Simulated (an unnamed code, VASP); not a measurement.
**One calculation of GaP, two programs**

```xyz
4
Lattice="2.0221 1.1674 5.9383 -2.0221 1.1674 5.9383 0.0000 -2.3349 5.9383" Properties=species:S:1:pos:R:3 pbc="T T T"
Ga    0.0000    0.0000    7.7598
Ga    0.0000    0.0000   10.0550
P     0.0000    0.0000    1.0245
P     0.0000    0.0000   16.7903
```

Alike in both runs: task single point; functional PBE; k mesh 9 × 9 × 9; occupations gaussian, width 0.05 eV; no spin polarisation.

```csv
,VASP,unnamed code
version,VASP 6.6.1,unnamed code
potentials or method,"VASP PAW PBE potentials, release 64 (Ga_d, P)","scalar-relativistic, plane waves, PAW"
plane-wave cutoff (eV),520,420
valence electrons in the cell,36,36
```

|  | VASP | unnamed code | unnamed code less VASP |
| --- | --- | --- | --- |
| gap on the k mesh at the Fermi level (eV) | 0.19 | 0.20 | +0.011 |
| least direct gap on the mesh (eV) | 0.27 | 0.27 | +0.008 |
| pressure (GPa) | 3.1 | 3.1 | +0.04 |
| traceless stress, the component that is largest in VASP (GPa) | 17.15 | 17.32 | +0.169 |
| rms of the force components (eV/Å) | 1.020 | 1.047 | +0.0275 |

Atom by atom the forces differ by 0.030 eV/Å (rms over components). The functional is the same, so the differences come from potentials, cutoffs and numerics.

Time and hardware:

|  | VASP | unnamed code |
| --- | --- | --- |
| wall time | not given | 11 s |
| run on | 1 core | 1 thread |
| processor | AMD EPYC 9R14 (Zen 4) | Intel Xeon Platinum 8259CL (Skylake/Cascade Lake) |
| launch command | `mpirun -np 1 vasp_std > vasp.out` | `dft run input.yaml --threads 1 --pin off --max-ram 2048MiB --backend cpu --events-out ev --progress --plain --runs-dir out` |

Each run was timed once on a shared host, so it is rough. A time includes anything else that the run computed. The unnamed code was a development build.
